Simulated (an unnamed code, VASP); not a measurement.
## SrO in VASP and in the unnamed code

```xyz
2
Lattice="0.0000 2.5323 2.5323 2.5323 0.0000 2.5323 2.5323 2.5323 0.0000" Properties=species:S:1:pos:R:3 pbc="T T T"
Sr    0.0000    0.0000    0.0000
O     2.5323    2.5323    2.5323
```

Alike in both runs: functional LDA; k mesh 8 × 8 × 8; no spin polarisation.

The unnamed code relaxed the structure, and its values are those at the end. VASP's run is a single point on that final structure, the one shown.

|  | VASP | unnamed code |
| --- | --- | --- |
| version | VASP 6.6.1 | unnamed code |
| potentials or method | VASP PAW LDA potentials, release 64 (Sr_sv, O), cutoff 520 eV | scalar-relativistic, plane waves, PAW |
| occupations | gaussian, width 0.01 eV | fixed |
| valence electrons in the cell | 16 | 16 |

The unnamed code gave:

| Item | Value |
| --- | --- |
| gap on the k mesh at the Fermi level (eV) | 3.12 |
| least direct gap on the mesh (eV) | 3.16 |
| pressure (GPa) | 0.0 |

Q: Which values does VASP return?

A: gap on the k mesh at the Fermi level (eV): 3.06; least direct gap on the mesh (eV): 3.11; pressure (GPa): 0.8.

LDA's correlation is that of Perdew and Zunger in VASP and of Perdew and Wang (1992) in the unnamed code.

How long it took:

- unnamed code: 0.93 s of wall time on 4 threads of an Intel Xeon Platinum 8375C (Ice Lake), started by `dft run input.yaml --threads 4 --pin off --max-ram 10240MiB --backend cpu --events-out ev --progress --plain --runs-dir out`.

Each run was timed once on a shared host, so it is rough. The unnamed code's time covers its whole relaxation, of 2 steps. The unnamed code was a development build.
